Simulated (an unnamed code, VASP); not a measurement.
## Two plane-wave programs on ScNb

```xyz
2
Lattice="3.0242 0.0000 0.0000 -1.5121 2.6190 0.0000 0.0000 0.0000 5.0036" Properties=species:S:1:pos:R:3 pbc="T T T"
Nb    0.0000    1.7460    2.5018
Sc    0.0000    0.0000    0.0000
```

Alike in both runs: task single point; functional PBE; k mesh 10 × 10 × 5; occupations fermi-dirac, width 0.05 eV; no spin polarisation.

```csv
,VASP,unnamed code
version,VASP 6.6.1,unnamed code
potentials or method,"VASP PAW PBE potentials, release 64 (Nb_sv, Sc_sv)",unnamed-code PAW
plane-wave cutoff (eV),520,420
valence electrons in the cell,24,24
```

VASP gave:

```
gap on the k mesh at the Fermi level (eV)                     : none
pressure (GPa)                                                : 4.2
traceless stress, the component that is largest in VASP (GPa) : -0.25
```

**Question.** What did the unnamed code give for the same quantities?

**Answer.** gap on the k mesh at the Fermi level (eV): none; pressure (GPa): 4.3; traceless stress, the component that is largest in VASP (GPa): -0.30.

A gap of «none» marks a metal or a gap that the smearing closes. With one functional, cell and mesh, what is left measures potentials, basis and numerics.

Cost of the runs:

|  | VASP | unnamed code |
| --- | --- | --- |
| wall time | not given | 4.7 s |
| run on | 1 core | 2 threads |
| processor | Intel Xeon Platinum 8375C (Ice Lake) | AMD EPYC (Zen 3) |
| launch command | `mpirun -np 1 vasp_std > vasp.out` | `dft run input.yaml --threads 2 --pin off --max-ram 5120MiB --backend cpu --events-out ev --progress --plain --runs-dir out` |

Each run was timed once on a shared host, so it is rough. A time includes anything else that the run computed. The unnamed code was a development build.
